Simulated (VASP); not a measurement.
# B (Pm-3m) in VASP: notebook

Runs on B. Level: PBE. Tasks: electric field gradients.

Program: VASP 6.6.1. These are calculated values, not measurements. Logs are shortened: lines on timing, memory, paths and dates and some standing lists are left out, and cuts for length are marked.

## Step 1: The cell of the first run

It takes space group Pm-3m (No. 221, cubic). Conventional cell: a = 1.886 Å, b = 1.886 Å, c = 1.886 Å, α = 90.00°, β = 90.00°, γ = 90.00°. Within 2.5 Å of B (site symmetry m-3m) lie 6 B at 1.89 Å.

## Step 2: Electric field gradients, PBE

INCAR

```
PREC = Accurate
ENCUT = 520
EDIFF = 1E-8
ISMEAR = -1
SIGMA = 0.05
LREAL = False
LASPH = True
NELM = 60
ALGO = Normal
ISIF = 2
LWAVE = False
LCHARG = False
GGA = PE
LEFG = True
NBANDS = 8
```

KPOINTS

```
regular mesh
0
Gamma
  5 5 5
```

POSCAR

```
B
1.0
    1.8855081809      0.0000000000      0.0000000000
    0.0000000000      1.8855081809      0.0000000000
    0.0000000000      0.0000000000      1.8855081809
B
1
Direct
    0.0000000000      0.0000000000      0.0000000000
```

Potentials or basis: VASP PAW PBE potentials, release 64 (B).

The run is started by

```sh
> cat potpaw_PBE.64/B/POTCAR > POTCAR
> mpirun -np 1 vasp_std > vasp.out
```

OUTCAR:

```text
PREC = Accurate
   ENCUT = 520
   EDIFF = 1E-8
   ISMEAR = -1
   LREAL = False
   LASPH = True
   NELM = 60
   ISIF = 2
   GGA = PE

 ion  position               nearest neighbor table
   1  0.000  0.000  0.000-

  LATTYP: Found a simple cubic cell.
 ALAT       =     1.8855081809

  Lattice vectors:

 A1 = (   1.8855081809,   0.0000000000,   0.0000000000)
 A2 = (   0.0000000000,   1.8855081809,   0.0000000000)
 A3 = (   0.0000000000,   0.0000000000,   1.8855081809)

Analysis of symmetry for initial positions (statically):
=====================================================================
 Subroutine PRICEL returns:
 Original cell was already a primitive cell.

 Routine SETGRP: Setting up the symmetry group for a
 simple cubic supercell.

 Subroutine GETGRP returns: Found 48 space group operations
 (whereof 48 operations were pure point group operations)
 out of a pool of 48 trial point group operations.

The static configuration has the point symmetry O_h .

Analysis of symmetry for dynamics (positions and initial velocities):
=====================================================================
 Subroutine PRICEL returns:
 Original cell was already a primitive cell.

 Routine SETGRP: Setting up the symmetry group for a
 simple cubic supercell.

 Subroutine GETGRP returns: Found 48 space group operations
 (whereof 48 operations were pure point group operations)
 out of a pool of 48 trial point group operations.

The dynamic configuration has the point symmetry O_h .

 Subroutine INISYM returns: Found 48 space group operations
 (whereof 48 operations are pure point group operations),
 and found     1 'primitive' translations

----------------------------------------------------------------------------------------

                                     Primitive cell

  volume of cell :       6.7032

  direct lattice vectors                    reciprocal lattice vectors
     1.885508181  0.000000000  0.000000000     0.530360998  0.000000000  0.000000000
     0.000000000  1.885508181  0.000000000     0.000000000  0.530360998  0.000000000
     0.000000000  0.000000000  1.885508181     0.000000000  0.000000000  0.530360998

  length of vectors
     1.885508181  1.885508181  1.885508181     0.530360998  0.530360998  0.530360998

  position of ions in fractional coordinates (direct lattice)
     0.000000000  0.000000000  0.000000000

  ion indices of the primitive-cell ions
   primitive index   ion index
                 1           1

----------------------------------------------------------------------------------------

 KPOINTS: regular mesh

Automatic generation of k-mesh.
 Grid dimensions read from file:
 generate k-points for:    5    5    5

 Generating k-lattice:

  Cartesian coordinates                     Fractional coordinates (reciprocal lattice)
     0.106072200  0.000000000  0.000000000     0.200000000  0.000000000  0.000000000
     0.000000000  0.106072200  0.000000000     0.000000000  0.200000000  0.000000000
     0.000000000  0.000000000  0.106072200     0.000000000  0.000000000  0.200000000

  Length of vectors
     0.106072200  0.106072200  0.106072200

  Shift w.r.t. Gamma in fractional coordinates (k-lattice)
     0.000000000  0.000000000  0.000000000

 Subroutine IBZKPT returns following result:
 ===========================================

 Found     10 irreducible k-points:

 Following reciprocal coordinates:
            Coordinates               Weight
  0.000000  0.000000  0.000000      1.000000
  0.200000  0.000000  0.000000      6.000000
  0.400000  0.000000  0.000000      6.000000
  0.200000  0.200000  0.000000     12.000000
  0.400000  0.200000  0.000000     24.000000
  0.400000  0.400000  0.000000     12.000000
  0.200000  0.200000  0.200000      8.000000
  0.400000  0.200000  0.200000     24.000000
  0.400000  0.400000  0.200000     24.000000
  0.400000  0.400000  0.400000      8.000000
   k-points           NKPTS =     10   k-points in BZ     NKDIM =     10   number of bands    NBANDS=      8
   number of dos      NEDOS =    301   number of ions     NIONS =      1
   total plane-waves  NPLWV =   2744
   dimension x,y,z NGX =    14 NGY =   14 NGZ =   14
   dimension x,y,z NGXF=    28 NGYF=   28 NGZF=   28
   ions per type =               1
   NGX,Y,Z   is equivalent  to a cutoff of  12.34, 12.34, 12.34 a.u.
   NGXF,Y,Z  is equivalent  to a cutoff of  24.69, 24.69, 24.69 a.u.
 SYSTEM =  unknown system
   PREC   = accura    normal or accurate (medium, high low for compatibility)
   ISTART =      0    job   : 0-new  1-cont  2-samecut
   ICHARG =      2    charge: 1-file 2-atom 10-const
   ISPIN  =      1    spin polarized calculation?
   LNONCOLLINEAR =      F non collinear calculations
   LSORBIT =      F    spin-orbit coupling
   LASPH  =      T    aspherical Exc in radial PAW
   ENCUT  =  520.0 eV  38.22 Ry    6.18 a.u.   3.51  3.51  3.51*2*pi/ulx,y,z
   NELM   =     60;   NELMIN=  2; NELMDL= -5     # of ELM steps
   EDIFF  = 0.1E-07   stopping-criterion for ELM
   LREAL  =      F    real-space projection
   EDIFFG = 0.1E-06   stopping-criterion for IOM
   NSW    =      0    number of steps for IOM
   IBRION =     -1    ionic relax: 0-MD 1-quasi-New 2-CG
   NFREE  =      0    steps in history (QN), initial steepest desc. (CG)
   ISIF   =      2    stress and relaxation
   ISYM   =      2    0-nonsym 1-usesym 2-fastsym
   POTIM  = 0.5000    time-step for ionic-motion
   TEBEG  =    0.0;   TEEND  =   0.0 temperature during run
   PSTRESS=    0.0 pullay stress
   NELECT =       3.0000    total number of electrons
   NUPDOWN=      -1.0000    fix difference up-down
   EMIN   =  10.00;   EMAX   =-10.00  energy-range for DOS
   EFERMI =   0.00;   METHOD = LEGACY
   ISMEAR =    -1;   SIGMA  =   0.05  broadening in eV -4-tet -1-fermi 0-gaus
   EFERMI_NEDOS =   21; number of points for ismear=-14 and -15
   IALGO  =     38    algorithm
   IMIX   =      4    mixing-type and parameters
     AMIX     =   0.40;   BMIX     =  1.00
     AMIX_MAG =   1.60;   BMIX_MAG =  1.00
  volume/ion in A,a.u.               =       6.70        45.24
  Fermi-wavevector in a.u.,A,eV,Ry     =   1.252238  2.366386 21.335291  1.568100
  Thomas-Fermi vector in A             =   2.386148
   LORBIT       =      0    0 simple, 1 ext, 2 COOP (PROOUT), +10 PAW based schemes
   GGA     = PE    functional components
   LHFCALC =     F    Hartree Fock is set to
   AEXX    =    0.0000 exact exchange contribution
   IVDW    =     0    specifies the selected vdW correction
   LEPSILON=     F    determine dielectric tensor
   LRPA    =     F    only Hartree local field effects (RPA)
 non-spin polarized calculation
  energy-cutoff  :      520.00
  volume of cell :        6.70
 maximum number of plane-waves:       187
 NGX is ok and might be reduce to    14
   NGX =  7   NGY =  7   NGZ =  7

 number of electron       3.0000000 magnetization

 Free energy of the ion-electron system (eV)
  ---------------------------------------------------
  ext. energy  EPLUGINS =         0.00000000
  ---------------------------------------------------
  free energy    TOTEN  =        -5.56055926 eV

  energy without entropy =       -5.55617252  energy(sigma->0) =       -5.55836589

 E-fermi :   6.5328     XC(G=0): -12.3832

 val. band max:        6.5202059435   @ k =   0.4000   0.4000   0.4000
 cond. band min:       7.1964330578   @ k =   0.4000   0.4000   0.2000
 fundamental gap:      0.6762271144
 Fermi energy:         6.5327711455

 k-point     1 :       0.0000    0.0000    0.0000
  band No.  band energies     occupation
      1      -8.7621      2.00000
      2      20.6065      0.00000
      3      20.6065      0.00000
      4      20.6065      0.00000
      5      31.0521      0.00000
      6      31.0521      0.00000
      7      40.1112      0.00000
      8      60.3156      0.00000

 k-point     2 :       0.2000    0.0000    0.0000
  band No.  band energies     occupation
      1      -7.4051      2.00000
      2      12.6870      0.00000
      3      21.6891      0.00000
      4      21.6891      0.00000
      5      32.6223      0.00000
      6      38.2585      0.00000
      7      41.3835      0.00000
      8      52.8196      0.00000
[... 67 lines left out ...]
 k-point     9 :       0.4000    0.4000    0.2000
  band No.  band energies     occupation
      1       3.0285      2.00000
      2       7.1964      0.00000
      3      12.2187      0.00000
      4      20.3011      0.00000
      5      25.3779      0.00000
      6      34.3017      0.00000
      7      35.6873      0.00000
      8      46.8810      0.00000

 k-point    10 :       0.4000    0.4000    0.4000
  band No.  band energies     occupation
      1       6.5202      1.12499
      2      10.3646      0.00000
      3      10.3646      0.00000
      4      22.0892      0.00000
      5      25.8586      0.00000
      6      26.0725      0.00000
      7      26.0725      0.00000
      8      36.0996      0.00000

------------------------ aborting loop because EDIFF is reached ----------------------------------------

  FORCE on cell =-STRESS in cart. coord.  units (eV):
  Direction    XX          YY          ZZ          XY          YZ          ZX
  --------------------------------------------------------------------------------------
  -------------------------------------------------------------------------------------
  Total        0.1461791      0.1461791      0.1461791     -0.0000000     -0.0000000      0.0000000
  in kB       34.9390203     34.9390203     34.9390203     -0.0000000     -0.0000000      0.0000000
  external PRESSURE =      34.9390203 kB  Pullay stress =       0.0000000 kB

 VOLUME and BASIS-vectors are now :
 -----------------------------------------------------------------------------
  energy-cutoff  :      520.00
  volume of cell :        6.70
      direct lattice vectors                 reciprocal lattice vectors
     1.885508181  0.000000000  0.000000000     0.530360998  0.000000000  0.000000000
     0.000000000  1.885508181  0.000000000     0.000000000  0.530360998  0.000000000
     0.000000000  0.000000000  1.885508181     0.000000000  0.000000000  0.530360998

 POSITION                                       TOTAL-FORCE (eV/Angst)
 -----------------------------------------------------------------------------------
      0.00000      0.00000      0.00000         0.000000      0.000000      0.000000
 -----------------------------------------------------------------------------------
    total drift:                                0.000000      0.000000     -0.000000

  FREE ENERGIE OF THE ION-ELECTRON SYSTEM (eV)
  ---------------------------------------------------
  free  energy   TOTEN  =        -5.5605592550 eV

  energy  without entropy=       -5.5561725183  energy(sigma->0) =       -5.55836589

 Electric field gradients (V/A^2)
---------------------------------------------------------------------
 ion       V_xx      V_yy      V_zz      V_xy      V_xz      V_yz
---------------------------------------------------------------------
   1      -0.000     0.000     0.000    -0.000     0.000     0.000
---------------------------------------------------------------------

 Electric field gradients after diagonalization (V/A^2)
 (convention: |V_zz| > |V_xx| > |V_yy|)
----------------------------------------------------------------------
 ion       V_xx      V_yy      V_zz     asymmetry (V_yy - V_xx)/ V_zz
----------------------------------------------------------------------
   1      -0.000     0.000     0.000       0.379
----------------------------------------------------------------------

           NMR quadrupolar parameters

 Cq : quadrupolar parameter    Cq=e*Q*V_zz/h
 eta: asymmetry parameters     (V_yy - V_xx)/ V_zz
 Q  : nuclear electric quadrupole moment in mb (millibarn)
----------------------------------------------------------------------
 ion       Cq(MHz)       eta       Q (mb)
----------------------------------------------------------------------
   1       0.000       0.379       1.000
----------------------------------------------------------------------
```

Wall time 1.5 s (1 thread of Intel Xeon Platinum 8559C (Emerald Rapids), shared host); peak memory 0.1 GiB.

What came out:

```yaml
Free_energy: -5.5606 eV
Pressure: 3.5 GPa
```

Levels at points of the mesh, in eV from the Fermi level:
```
           k point  band 1  band 2  band 3  band 4
(0.00, 0.00, 0.00)  -15.29   14.07   14.07   14.07
```

Caveat: the k points lie up to 0.67 Å⁻¹ apart; without QUAD_EFG the Cq values of the log hold for a quadrupole moment of 1 mb, not for the nuclei.

## Step 3: Electric field gradients, PBE

INCAR

```
SYSTEM = B
PREC = Accurate ; ENCUT = 520
EDIFF = 1E-8 ; ISMEAR = -1
SIGMA = 0.05 ; LREAL = .FALSE.
LASPH = .TRUE. ; NELM = 80
ALGO = Normal ; ISIF = 2
LWAVE = .FALSE. ; LCHARG = .FALSE.
GGA = PE ; LEFG = .TRUE.
NBANDS = 8
```

KPOINTS

```
Automatic mesh
0
G
  9 9 9
  0 0 0
```

POSCAR is that of step 2.

Potentials or basis: VASP PAW PBE potentials, release 64 (B).

The run is started by

```sh
> cat potpaw_PBE.64/B/POTCAR > POTCAR
> mpirun -np 1 vasp_std > vasp.out
```

OUTCAR:

```text
SYSTEM = B
   PREC = Accurate
   ENCUT = 520
   EDIFF = 1E-8
   ISMEAR = -1
   LREAL = .FALSE.
   LASPH = .TRUE.
   NELM = 80
   ISIF = 2
   GGA = PE

 ion  position               nearest neighbor table
   1  0.000  0.000  0.000-

  LATTYP: Found a simple cubic cell.
 ALAT       =     1.8855081809

  Lattice vectors:

 A1 = (   1.8855081809,   0.0000000000,   0.0000000000)
 A2 = (   0.0000000000,   1.8855081809,   0.0000000000)
 A3 = (   0.0000000000,   0.0000000000,   1.8855081809)

Analysis of symmetry for initial positions (statically):
=====================================================================
 Subroutine PRICEL returns:
 Original cell was already a primitive cell.

 Routine SETGRP: Setting up the symmetry group for a
 simple cubic supercell.

[... 444 lines left out ...]
  in kB       14.0540689     14.0540689     14.0540689     -0.0000000      0.0000000     -0.0000000
  external PRESSURE =      14.0540689 kB  Pullay stress =       0.0000000 kB

 VOLUME and BASIS-vectors are now :
 -----------------------------------------------------------------------------
  energy-cutoff  :      520.00
  volume of cell :        6.70
      direct lattice vectors                 reciprocal lattice vectors
     1.885508181  0.000000000  0.000000000     0.530360998  0.000000000  0.000000000
     0.000000000  1.885508181  0.000000000     0.000000000  0.530360998  0.000000000
     0.000000000  0.000000000  1.885508181     0.000000000  0.000000000  0.530360998

 POSITION                                       TOTAL-FORCE (eV/Angst)
 -----------------------------------------------------------------------------------
      0.00000      0.00000      0.00000         0.000000      0.000000      0.000000
 -----------------------------------------------------------------------------------
    total drift:                                0.000000      0.000000     -0.000000

  FREE ENERGIE OF THE ION-ELECTRON SYSTEM (eV)
  ---------------------------------------------------
  free  energy   TOTEN  =        -5.5582175599 eV

  energy  without entropy=       -5.5540735799  energy(sigma->0) =       -5.55614557

 Electric field gradients (V/A^2)
---------------------------------------------------------------------
 ion       V_xx      V_yy      V_zz      V_xy      V_xz      V_yz
---------------------------------------------------------------------
   1      -0.000     0.000     0.000     0.000     0.000    -0.000
---------------------------------------------------------------------

 Electric field gradients after diagonalization (V/A^2)
 (convention: |V_zz| > |V_xx| > |V_yy|)
----------------------------------------------------------------------
 ion       V_xx      V_yy      V_zz     asymmetry (V_yy - V_xx)/ V_zz
----------------------------------------------------------------------
   1       0.000     0.000    -0.000       0.185
----------------------------------------------------------------------

           NMR quadrupolar parameters

 Cq : quadrupolar parameter    Cq=e*Q*V_zz/h
 eta: asymmetry parameters     (V_yy - V_xx)/ V_zz
 Q  : nuclear electric quadrupole moment in mb (millibarn)
----------------------------------------------------------------------
 ion       Cq(MHz)       eta       Q (mb)
----------------------------------------------------------------------
   1      -0.000       0.185       1.000
----------------------------------------------------------------------
```

OSZICAR:

```text
N       E                     dE             d eps       ncg     rms          rms(c)
DAV:   1    -0.319761544019E+01   -0.31976E+01   -0.16010E+03   608   0.301E+02
DAV:   2    -0.557080864339E+01   -0.23732E+01   -0.23304E+01   752   0.362E+01
DAV:   3    -0.557392408529E+01   -0.31154E-02   -0.31152E-02   632   0.152E+00
DAV:   4    -0.557392418922E+01   -0.10393E-06   -0.10311E-06   824   0.844E-03
DAV:   5    -0.557392418911E+01    0.10969E-09   -0.30512E-11   656   0.261E-05    0.162E+00
DAV:   6    -0.556260724634E+01    0.11317E-01   -0.35186E-03   608   0.352E-01    0.994E-01
DAV:   7    -0.555819478992E+01    0.44125E-02   -0.56998E-03   632   0.463E-01    0.584E-02
DAV:   8    -0.555821835917E+01   -0.23569E-04   -0.37243E-05   600   0.505E-02    0.116E-02
DAV:   9    -0.555821746012E+01    0.89906E-06   -0.36463E-06   688   0.120E-02    0.318E-03
DAV:  10    -0.555821756027E+01   -0.10015E-06   -0.49546E-08   688   0.167E-03    0.389E-04
DAV:  11    -0.555821755990E+01    0.36850E-09   -0.31219E-09   400   0.381E-04
   1 F= -.55582176E+01 E0= -.55561456E+01  d E =-.414398E-02
```

stdout:

```text
POSCAR found type information on POSCAR B
 POSCAR found :  1 types and       1 ions
 scaLAPACK will be used
 LDA part: xc-table for (Slater+PW92), standard interpolation
 POSCAR, INCAR and KPOINTS ok, starting setup
 FFT: planning ... GRIDC
 FFT: planning ... GRID_SOFT
 FFT: planning ... GRID
 WAVECAR not read
 entering main loop
ion   1
```

Wall time 1.6 s (1 thread of Intel Xeon Platinum 8559C (Emerald Rapids), shared host); peak memory 0.1 GiB.

What came out:

```yaml
Free_energy: -5.5582 eV
Pressure: 1.4 GPa
```

Levels at points of the mesh, in eV from the Fermi level:
```csv
k point,band 1,band 2,band 3,band 4
"(0.00, 0.00, 0.00)",-15.88,13.50,13.50,13.50
```

Caveat: the k points lie up to 0.37 Å⁻¹ apart; without QUAD_EFG the Cq values of the log hold for a quadrupole moment of 1 mb, not for the nuclei.
